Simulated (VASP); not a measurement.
Here is a VASP 6.6.1 calculation.

INCAR

```
SYSTEM = NaFeN
PREC = Accurate
ENCUT = 600
EDIFF = 1E-6
ISMEAR = -5
SIGMA = 0.1
LREAL = .FALSE.
LASPH = .TRUE.
NELM = 120
ALGO = Normal
ISIF = 2
LWAVE = .FALSE.
LCHARG = .FALSE.
GGA = PE
NBANDS = 29
GGA_COMPAT = .FALSE.
```

KPOINTS

```
Automatic mesh
0
G
  6 6 2
  0 0 0
```

Contents of POSCAR:

```
NaFeN
1.0
    2.9738495569      0.0000000000      0.0000000000
   -1.4869247785      2.5754292633      0.0000000000
    0.0000000000      0.0000000000      9.7327210918
Na Fe N
2 2 2
Direct
    0.6666666667      0.3333333333      0.7608134554
    0.3333333333      0.6666666667      0.2608134554
    0.0000000000      0.0000000000      0.5182365484
    0.0000000000      0.0000000000      0.0182365484
    0.3333333333      0.6666666667      0.5655899962
    0.6666666667      0.3333333333      0.0655899962
```

Potentials or basis: VASP PAW PBE potentials, release 64 (Na_pv, Fe, N).

The run is started by

```bash
$ cat potpaw_PBE.64/Na_pv/POTCAR potpaw_PBE.64/Fe/POTCAR potpaw_PBE.64/N/POTCAR > POTCAR
$ mpirun -np 1 vasp_std > vasp.out
```

Estimate the largest force.

0.261 eV/Å.

What does it give for the band gap on the k mesh?

0.33 eV (least direct gap 0.67 eV).

What does it give for the pressure?

4.8 GPa.

Forces in eV/Å, atoms in the order of the input:
```
Na   0.000  0.000  0.099
Na   0.000  0.000  0.099
Fe   0.000  0.000 -0.261
Fe   0.000  0.000 -0.261
N    0.000  0.000  0.162
N    0.000  0.000  0.162
```

Caveat: the cell stands under pressure. Spin polarisation is off, so any magnetic state and its effect on volume and gap are missing.

Time and hardware: the PBE single point behind this (6 atoms in its input) took 40 s of wall time on one MPI rank of Intel Xeon 8481C. The host was shared, so the time is rough.
